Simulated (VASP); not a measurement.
A run of VASP 6.6.1 is set up as follows.

File INCAR:

```
SYSTEM = W
PREC = Accurate
ENCUT = 500
EDIFF = 1E-7
ISMEAR = 0
SIGMA = 0.1
LREAL = .FALSE.
LASPH = .TRUE.
NELM = 120
ALGO = Normal
ISIF = 3
LWAVE = .FALSE.
LCHARG = .FALSE.
IBRION = 2
NSW = 100
EDIFFG = -0.002
GGA_COMPAT = .FALSE.
NELMIN = 4
```

Contents of KPOINTS:

```
regular mesh
0
G
  14 14 14
  0 0 0
```

The input POSCAR:

```
W
1.0
    0.0000000000      1.9958246225      1.9958246225
    1.9958246225      0.0000000000      1.9958246225
    1.9958246225      1.9958246225      0.0000000000
W
1
Direct
    0.0000000000      0.0000000000      0.0000000000
```

Potentials or basis: VASP PAW LDA potentials, release 64 (W_sv).

Command:

```sh
$ cat potpaw_LDA.64/W_sv/POTCAR > POTCAR
$ mpirun -np 1 vasp_std > vasp.out
```

(1) Predict the space group after relaxing (to 0.1 Å).

(2) Estimate the relaxed volume.

(3) Predict the relaxed cell.

Results:

(1) Fm-3m (No. 225).

(2) 15.77 Å³/atom.

(3) a = 2.815 Å, b = 2.815 Å, c = 2.815 Å, α = 60.00°, β = 60.00°, γ = 60.00°.

The LDA cell relaxation behind this needed 49 s of wall time on one MPI rank of AMD EPYC 7R13. The host was shared with other jobs.
